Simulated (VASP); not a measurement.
SnS2, 3 atoms in the cell. The cell holds a slab with vacuum, 3 atoms: a = 3.697 Å, b = 3.697 Å, c = 24.320 Å, α = 90.00°, β = 90.00°, γ = 120.00°. 

| Quantity | Value |
| --- | --- |
| Program | VASP 6.6.1 |
| Task | single point |
| Functional | revPBE |
| Dispersion | D3(BJ) |
| Potentials or basis | VASP PAW PBE potentials, release 64 (S, Sn_d) |
| Cutoff | 400 eV |
| k mesh | 12 × 12 × 1 |
| Occupations | gaussian, width 0.04 eV |
| Spin | no spin polarisation |
| Dipole correction | yes |
| Further INCAR settings | ALGO = Normal; EDIFF = 1e-06; NBANDS = 20; NELMDL = -8 |

Potentials or basis: VASP PAW PBE potentials, release 64 (S, Sn_d).

Command:

```bash
$ cat potpaw_PBE.64/S/POTCAR potpaw_PBE.64/Sn_d/POTCAR > POTCAR
$ mpirun -np 1 vasp_std > vasp.out
```

Hardware: 1 thread of Intel Xeon 8481C, on a shared host.

Question: Estimate the wall time of this run.

Answer: Run time: 2.2 min on 1 thread of Intel Xeon 8481C (shared host), peak memory 0.32 GiB. Counts: scf iterations 25, k points 19.
